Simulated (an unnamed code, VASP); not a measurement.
# One calculation of InGa3N4, two programs

The input INCAR:

```
SYSTEM = InGa3N4
PREC = Accurate
ENCUT = 520
EDIFF = 1E-6
ISMEAR = 0
SIGMA = 0.1
LREAL = .FALSE.
LASPH = .TRUE.
NELM = 100
ALGO = Normal
ISIF = 2
LWAVE = .FALSE.
LCHARG = .FALSE.
GGA = PE
NBANDS = 46
```

The input KPOINTS:

```
Automatic mesh
0
G
  6 4 4
  0 0 0
```

POSCAR

```
InGa3N4
1.0
    3.5098474000      0.0000000000      0.0000000000
    0.0000000000      4.9636737900      0.0000000000
    0.0000000000      0.0000000000      7.0196948000
In Ga N
1 3 4
Direct
    0.0000000000      0.5000000000      0.5000000000
    0.0000000000      0.5000000000      0.0000000000
    0.5000000000      0.0000000000      0.2500000000
    0.5000000000      0.0000000000      0.7500000000
    0.0000000000      0.0000000000      0.0000000000
    0.5000000000      0.5000000000      0.2500000000
    0.0000000000      0.0000000000      0.5000000000
    0.5000000000      0.5000000000      0.7500000000
```

Input for the unnamed code:

```yaml
crystal:
  lattice:
    - [3.5098474, 0.0, 0.0]
    - [0.0, 4.96367379, 0.0]
    - [0.0, 0.0, 7.0196948]
  atoms:
    - { symbol: In, position: [0.0, 0.5, 0.5] }
    - { symbol: Ga, position: [0.0, 0.5, 0.0] }
    - { symbol: Ga, position: [0.5, 0.0, 0.25] }
    - { symbol: Ga, position: [0.5, 0.0, 0.75] }
    - { symbol: "N", position: [0.0, 0.0, 0.0] }
    - { symbol: "N", position: [0.5, 0.5, 0.25] }
    - { symbol: "N", position: [0.0, 0.0, 0.5] }
    - { symbol: "N", position: [0.5, 0.5, 0.75] }
basis:
  ecutwfc: 420
kpoints:
  mp_grid: { grid: [6, 4, 4] }
hamiltonian:
  xc: pbe
scf:
  occupations: { method: gaussian, width: 0.1 }
  lower_state_search: "off"
output:
  forces: true
  stress: true
  eigenvalues: true
```

Alike in both runs: task single point; functional PBE; k mesh 6 × 4 × 4; occupations gaussian, width 0.1 eV; no spin polarisation.

```csv
,VASP,unnamed code
version,VASP 6.6.1,unnamed code
potentials or method,"VASP PAW PBE potentials, release 64 (In_d, Ga_d, N), cutoff 520 eV","scalar-relativistic, plane waves, PAW"
valence electrons in the cell,72,72
```

The unnamed code gave:

| Quantity | Value |
| --- | --- |
| gap on the k mesh at the Fermi level (eV) | none |
| pressure (GPa) | -27.2 |
| traceless stress, the component that is largest in VASP (GPa) | 0.08 |
| rms of the force components (eV/Å) | 0.140 |

**Question.** Which values does VASP return?

**Answer.** gap on the k mesh at the Fermi level (eV): none; pressure (GPa): -27.1; traceless stress, the component that is largest in VASP (GPa): 0.08; rms of the force components (eV/Å): 0.140.

Atom by atom the forces differ by 0.001 eV/Å (rms over components). A gap of «none» marks a metal or a gap that the smearing closes.

How long it took:

- unnamed code: 9.4 s of wall time on 1 thread of an Intel Xeon Platinum 8259CL (Skylake/Cascade Lake), started by `dft run input.yaml --threads 1 --pin off --max-ram 2560MiB --backend cpu --events-out ev --progress --plain --runs-dir out`.

Each time is that of a single run on a shared host, so it is rough. A time includes anything else that the run computed. The unnamed code was a development build. These times show the scale of the cost.
